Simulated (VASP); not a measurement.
# VN2 (I4/mcm) in VASP: further runs

The runs below take VN2 through single point, with PBE.

Everything below comes from runs of VASP 6.6.1. Logs are shortened: lines on timing, memory, paths and dates and some standing lists are left out, and cuts for length are marked.

### Step 1. The cell of the first run

Symmetry: I4/mcm, No. 140, tetragonal system. Conventional cell: a = 4.307 Å, b = 4.307 Å, c = 4.844 Å, α = 90.00°, β = 90.00°, γ = 90.00°. Within 2.8 Å of V (site symmetry 422) lie 8 N at 2.12 Å and 2 V at 2.42 Å. N (site symmetry m2m) has 1 N at 1.38 Å within 1.8 Å.

### Step 2. Single point, PBE (strain +0.000 along x and y, -0.025 along z)

The input, INCAR:

```
SYSTEM = VN2
  PREC = Accurate
  ENCUT = 520
  EDIFF = 1E-7
  ISMEAR = 0
  SIGMA = 0.15
  LREAL = .False.
  LASPH = .True.
  NELM = 60
  ALGO = Fast
  ISIF = 2
  LWAVE = .False.
  LCHARG = .True.
  GGA = PE
  LELF = .True.
  LVHAR = .True.
  NBANDS = 32
```

The input, KPOINTS:

```
Automatic mesh
0
Gamma
  16 16 16
  0 0 0
```

The input, POSCAR:

```
VN2
1.0
   -2.1533489894      2.1533489894      2.4221350486
    2.1533489894     -2.1533489894      2.4221350486
    2.1533489894      2.1533489894     -2.4221350486
V N
2 4
Direct
    0.2500000000      0.2500000000      0.0000000000
    0.7500000000      0.7500000000      0.0000000000
    0.1135731475      0.6135731475      0.7271462950
    0.6135731475      0.8864268525      0.5000000000
    0.8864268525      0.3864268525      0.2728537050
    0.3864268525      0.1135731475      0.5000000000
```

Potentials or basis: VASP PAW PBE potentials, release 64 (V_sv, N).

Run with:

```bash
cat potpaw_PBE.64/V_sv/POTCAR potpaw_PBE.64/N/POTCAR > POTCAR
mpirun -np 1 vasp_std > vasp.out
```

OUTCAR:

```text
SYSTEM = VN2
   PREC = Accurate
   ENCUT = 520
   EDIFF = 1E-7
   ISMEAR = 0
   LREAL = .False.
   LASPH = .True.
   NELM = 60
   ISIF = 2
   GGA = PE

 ion  position               nearest neighbor table
   1  0.250  0.250  0.000-   5 2.12   4 2.12   3 2.12   5 2.12   6 2.12   6 2.12   3 2.12   4 2.12
                             2 2.42   2 2.42
   2  0.750  0.750  0.000-   6 2.12   5 2.12   3 2.12   4 2.12   5 2.12   4 2.12   6 2.12   3 2.12
                             1 2.42   1 2.42
   3  0.114  0.614  0.727-   5 1.38   1 2.12   1 2.12   2 2.12   2 2.12
   4  0.614  0.886  0.500-   6 1.38   2 2.12   1 2.12   2 2.12   1 2.12
   5  0.886  0.386  0.273-   3 1.38   2 2.12   1 2.12   2 2.12   1 2.12
   6  0.386  0.114  0.500-   4 1.38   1 2.12   2 2.12   1 2.12   2 2.12

  LATTYP: Found a body centered tetragonal cell.
 ALAT       =     4.3066979788
 C/A-ratio  =     1.1248223398

  Lattice vectors:

 A1 = (  -2.1533489894,   2.1533489894,   2.4221350486)
 A2 = (   2.1533489894,  -2.1533489894,   2.4221350486)
 A3 = (   2.1533489894,   2.1533489894,  -2.4221350486)

Analysis of symmetry for initial positions (statically):
=====================================================================
 Subroutine PRICEL returns:
 Original cell was already a primitive cell.

 Routine SETGRP: Setting up the symmetry group for a
 body centered tetragonal supercell.

 Subroutine GETGRP returns: Found 16 space group operations
 (whereof  8 operations were pure point group operations)
 out of a pool of 16 trial point group operations.

The static configuration has the point symmetry C_4h.
 The point group associated with its full space group is D_4h.

Analysis of symmetry for dynamics (positions and initial velocities):
=====================================================================
 Subroutine PRICEL returns:
 Original cell was already a primitive cell.

 Routine SETGRP: Setting up the symmetry group for a
 body centered tetragonal supercell.

 Subroutine GETGRP returns: Found 16 space group operations
 (whereof  8 operations were pure point group operations)
 out of a pool of 16 trial point group operations.

The dynamic configuration has the point symmetry C_4h.
 The point group associated with its full space group is D_4h.

 Subroutine INISYM returns: Found 16 space group operations
 (whereof  8 operations are pure point group operations),
 and found     1 'primitive' translations

----------------------------------------------------------------------------------------

[... 99 lines left out ...]
   NELM   =     60;   NELMIN=  2; NELMDL= -5     # of ELM steps
   EDIFF  = 0.1E-06   stopping-criterion for ELM
   LREAL  =      F    real-space projection
   EDIFFG = 0.1E-05   stopping-criterion for IOM
   NSW    =      0    number of steps for IOM
   IBRION =     -1    ionic relax: 0-MD 1-quasi-New 2-CG
   NFREE  =      0    steps in history (QN), initial steepest desc. (CG)
   ISIF   =      2    stress and relaxation
   ISYM   =      2    0-nonsym 1-usesym 2-fastsym
   POTIM  = 0.5000    time-step for ionic-motion
   TEBEG  =    0.0;   TEEND  =   0.0 temperature during run
   PSTRESS=    0.0 pullay stress
   NELECT =      46.0000    total number of electrons
   NUPDOWN=      -1.0000    fix difference up-down
   EMIN   =  10.00;   EMAX   =-10.00  energy-range for DOS
   EFERMI =   0.00;   METHOD = LEGACY
   ISMEAR =     0;   SIGMA  =   0.15  broadening in eV -4-tet -1-fermi 0-gaus
   EFERMI_NEDOS =   21; number of points for ismear=-14 and -15
   IALGO  =     68    algorithm
   IMIX   =      4    mixing-type and parameters
     AMIX     =   0.40;   BMIX     =  1.00
     AMIX_MAG =   1.60;   BMIX_MAG =  1.00
  volume/ion in A,a.u.               =       7.49        50.53
  Fermi-wavevector in a.u.,A,eV,Ry     =   1.650055  3.118152 37.044324  2.722681
  Thomas-Fermi vector in A             =   2.739070
   LORBIT       =      0    0 simple, 1 ext, 2 COOP (PROOUT), +10 PAW based schemes
   GGA     = PE    functional components
   LHFCALC =     F    Hartree Fock is set to
   AEXX    =    0.0000 exact exchange contribution
   IVDW    =     0    specifies the selected vdW correction
   LEPSILON=     F    determine dielectric tensor
   LRPA    =     F    only Hartree local field effects (RPA)
 non-spin polarized calculation
 RMM-DIIS sequential band-by-band and
 Gauss-broadening in eV      SIGMA  =   0.15
  energy-cutoff  :      520.00
  volume of cell :       44.92
 maximum number of plane-waves:      1230
 NGX is ok and might be reduce to    30
   NGX = 15   NGY = 15   NGZ = 15

 number of electron      45.9999995 magnetization

 Free energy of the ion-electron system (eV)
  ---------------------------------------------------
  ext. energy  EPLUGINS =         0.00000000
  ---------------------------------------------------
  free energy    TOTEN  =       -53.29554277 eV

  energy without entropy =      -53.27352912  energy(sigma->0) =      -53.28453594

 E-fermi :  11.8114     XC(G=0): -13.8140

 val. band max:       11.8101587894   @ k =   0.4375   0.0625  -0.0000
 cond. band min:      11.8119607892   @ k =  -0.0625   0.5000   0.0625
 fundamental gap:      0.0018019998
 Fermi energy:        11.8113597846

 k-point     1 :       0.0000    0.0000    0.0000
  band No.  band energies     occupation
      1     -53.7891      2.00000
      2     -53.5817      2.00000
      3     -27.9748      2.00000
      4     -27.6401      2.00000
      5     -27.6401      2.00000
      6     -27.6158      2.00000
[... 829 lines left out ...]
     31      14.1936      0.00000
     32      16.4050      0.00000

 [... further k-points ...]
[... 5 lines left out ...]
  --------------------------------------------------------------------------------------
  -------------------------------------------------------------------------------------
  Total        1.2426209      1.2426209      4.9231866      0.0000000     -0.0000000      0.0000000
  in kB       44.3161544     44.3161544    175.5778364      0.0000000     -0.0000000      0.0000000
  external PRESSURE =      88.0700484 kB  Pullay stress =       0.0000000 kB

 VOLUME and BASIS-vectors are now :
 -----------------------------------------------------------------------------
  energy-cutoff  :      520.00
  volume of cell :       44.92
      direct lattice vectors                 reciprocal lattice vectors
    -2.153348989  2.153348989  2.422135049     0.000000000  0.232196454  0.206429448
     2.153348989 -2.153348989  2.422135049     0.232196454  0.000000000  0.206429448
     2.153348989  2.153348989 -2.422135049     0.232196454  0.232196454  0.000000000

 POSITION                                       TOTAL-FORCE (eV/Angst)
 -----------------------------------------------------------------------------------
      0.00000      0.00000      1.21107        -0.000000     -0.000000      0.000000
      0.00000      0.00000      3.63320        -0.000000     -0.000000      0.000000
      2.64247      0.48913      0.00000         0.105016      0.105016      0.000000
      1.66422      0.48913      2.42214        -0.105016      0.105016      0.000000
     -0.48913      1.66422      2.42214        -0.105016     -0.105016     -0.000000
      0.48913      1.66422      0.00000         0.105016     -0.105016      0.000000
 -----------------------------------------------------------------------------------
    total drift:                                0.000000     -0.000000      0.000000

  FREE ENERGIE OF THE ION-ELECTRON SYSTEM (eV)
  ---------------------------------------------------
  free  energy   TOTEN  =       -53.2955427698 eV

  energy  without entropy=      -53.2735291163  energy(sigma->0) =      -53.28453594
```

OSZICAR:

```text
N       E                     dE             d eps       ncg     rms          rms(c)
DAV:   1     0.577391744750E+03    0.57739E+03   -0.26405E+04 22384   0.164E+03
DAV:   2    -0.225684795300E+02   -0.59996E+03   -0.55725E+03 24944   0.516E+02
DAV:   3    -0.644172183824E+02   -0.41849E+02   -0.40735E+02 24744   0.144E+02
DAV:   4    -0.653414086693E+02   -0.92419E+00   -0.91750E+00 29024   0.200E+01
DAV:   5    -0.653556893616E+02   -0.14281E-01   -0.14269E-01 25088   0.232E+00    0.434E+01
RMM:   6    -0.596924354815E+02    0.56633E+01   -0.64049E+01 25574   0.511E+01    0.221E+01
RMM:   7    -0.540685081119E+02    0.56239E+01   -0.11979E+01 22347   0.274E+01    0.168E+01
RMM:   8    -0.533402613513E+02    0.72825E+00   -0.21992E+00 25170   0.103E+01    0.276E+00
RMM:   9    -0.532906571770E+02    0.49604E-01   -0.43689E-01 28243   0.366E+00    0.856E-01
RMM:  10    -0.532952532555E+02   -0.45961E-02   -0.76749E-02 31158   0.149E+00    0.339E-01
RMM:  11    -0.532952751540E+02   -0.21899E-04   -0.14063E-02 28355   0.753E-01    0.167E-01
RMM:  12    -0.532955148440E+02   -0.23969E-03   -0.35326E-03 29934   0.344E-01    0.122E-01
RMM:  13    -0.532955381908E+02   -0.23347E-04   -0.70882E-04 32188   0.154E-01    0.354E-02
RMM:  14    -0.532955423012E+02   -0.41104E-05   -0.79410E-05 30313   0.591E-02    0.185E-02
RMM:  15    -0.532955425382E+02   -0.23704E-06   -0.13620E-05 31050   0.269E-02    0.619E-03
RMM:  16    -0.532955426818E+02   -0.14361E-06   -0.27637E-06 28467   0.112E-02    0.832E-04
RMM:  17    -0.532955427698E+02   -0.87944E-07   -0.35736E-07 19986   0.394E-03
   1 F= -.53295543E+02 E0= -.53284536E+02  d E =-.220137E-01
```

Run time: 19 min. Hardware: 1 thread of AMD EPYC 9755, shared host; peak memory 0.43 GiB.

Results:

| Quantity | Value |
| --- | --- |
| Free energy | -53.2955 eV |
| Pressure | 8.8 GPa |
| Largest force | 0.149 eV/Å |
| Band gap on the k mesh | zero (bands 23 and 24 overlap by 0.45 eV) |

Forces in eV/Å, atoms in the order of the input:
```
V    0.000  0.000  0.000
V    0.000  0.000  0.000
N    0.105  0.105  0.000
N   -0.105  0.105  0.000
N   -0.105 -0.105  0.000
N    0.105 -0.105  0.000
```

Levels at points of the mesh, in eV from the Fermi level:
| k point | band 21 | band 22 | band 23 | band 24 | band 25 | band 26 |
| --- | --- | --- | --- | --- | --- | --- |
| (0.00, 0.00, 0.00) | -2.90 | -2.59 | -2.59 | 0.78 | 1.11 | 1.11 |
| (0.50, 0.00, 0.00) | -3.13 | -3.13 | 0.15 | 0.15 | 0.78 | 0.78 |
| (0.50, 0.50, 0.00) | -2.82 | -2.76 | -1.42 | -0.04 | 1.00 | 1.14 |
| (0.50, 0.50, 0.50) | -1.91 | -0.44 | -0.36 | 0.03 | 0.07 | 0.08 |

Caveat: the cell differs from its parent crystal (strain +0.000 along x and y, -0.025 along z); the stress differs along the axes, from 4 to 18 GPa; the run has no spin polarisation.

[end of part 1 of 2]
